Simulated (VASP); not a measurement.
## Ta4Ge: single point with PBE

The system is Ta4Ge.

```xyz
5
Lattice="-2.9674 2.9674 2.9674 2.9674 -2.9674 2.9674 2.9674 2.9674 -2.9674" Properties=species:S:1:pos:R:3 pbc="T T T"
Ta    1.4836    1.4836    1.4836
Ta   -1.4838    1.4838    1.4838
Ta    1.4838    1.4838   -1.4838
Ta    1.4838   -1.4838    1.4838
Ge    0.0000    0.0000    0.0000
```

```yaml
Program: VASP 6.6.1
Task: single point
Functional: PBE
Potentials_or_basis: VASP PAW PBE potentials, release 64 (Ta_pv, Ge_d)
Cutoff: 500 eV
k_mesh: 4 × 4 × 4
Occupations: gaussian, width 0.2 eV
Spin: no spin polarisation
Dipole_correction: no
Further_INCAR_settings: ALGO = Normal; EDIFF = 1e-06; NBANDS = 37
```

| Quantity | Value |
| --- | --- |
| Pressure | -0.1 GPa |
| Band gap on the k mesh | zero (band 29 reaches 4.83 eV, above the bottom of band 30 at 4.60 eV) |

Levels at points of the mesh, in eV from the Fermi level:
| k point | band 26 | band 27 | band 28 | band 29 | band 30 | band 31 | band 32 | band 33 |
| --- | --- | --- | --- | --- | --- | --- | --- | --- |
| (0.00, 0.00, 0.00) | -2.02 | -1.29 | -1.29 | -1.29 | 1.54 | 1.54 | 1.54 | 2.22 |
| (0.50, 0.00, 0.00) | -0.94 | -0.85 | -0.83 | -0.17 | 0.56 | 0.58 | 0.66 | 0.94 |
| (0.50, 0.50, 0.50) | -1.68 | -1.68 | -0.66 | -0.66 | 0.74 | 0.74 | 0.74 | 1.67 |

It took 16 s on 1 thread of Intel(R) Xeon(R) 6975P-C (Granite Rapids), on a shared host, peak memory 0.24 GiB.

Caveat: the k points lie up to 0.37 Å⁻¹ apart; spin-orbit coupling is left out, which moves the levels of the heavy elements.
